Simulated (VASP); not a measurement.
Input of a VASP 6.6.1 run:

The input INCAR:

```
PREC = Accurate ; ENCUT = 520
EDIFF = 1E-6 ; ISMEAR = 0
SIGMA = 0.02 ; LREAL = False
LASPH = True ; NELM = 80
ALGO = Normal ; ISIF = 2
LWAVE = False ; LCHARG = False
GGA = PE ; NBANDS = 41
```

The input KPOINTS:

```
regular mesh
0
Gamma
  6 6 4
```

Contents of POSCAR:

```
MgCd3Se4
1.0
    4.1786007258      0.0000000000      0.0000000000
    0.0000000000      4.1786007258      0.0000000000
    0.0000000000      0.0000000000     11.6921769870
Mg Cd Se
1 3 4
Direct
    0.5000000000      0.5000000000      0.5000000000
    0.0000000000      0.0000000000      0.7435477650
    0.5000000000      0.5000000000      0.0000000000
    0.0000000000      0.0000000000      0.2564522350
    0.5000000000      0.0000000000      0.1281542444
    0.0000000000      0.5000000000      0.3850940714
    0.5000000000      0.0000000000      0.6149059286
    0.0000000000      0.5000000000      0.8718457556
```

Potentials or basis: VASP PAW PBE potentials, release 64 (Mg, Cd, Se).

Launch:

```bash
$ cat potpaw_PBE.64/Mg/POTCAR potpaw_PBE.64/Cd/POTCAR potpaw_PBE.64/Se/POTCAR > POTCAR
$ mpirun -np 1 vasp_std > vasp.out
```

Question: Predict the pressure.

Answer: 8.0 GPa.

Question: Estimate the band gap on the k mesh.

Answer: 1.23 eV.

Forces in eV/Å, atoms in the order of the input:
```
Mg   0.000  0.000  0.000
Cd   0.000  0.000  0.001
Cd   0.000  0.000  0.000
Cd   0.000  0.000 -0.001
Se   0.000  0.000  0.000
Se   0.000  0.000  0.045
Se   0.000  0.000 -0.045
Se   0.000  0.000  0.000
```

Caveat: the cell stands under pressure. A k mesh can miss the band edges.

The PBE single point behind this (8 atoms in its input) needed 2.6 min (wall time) on one MPI rank of Intel Xeon Platinum 8375C (Ice Lake). The host was shared with other jobs, which can slow a run.
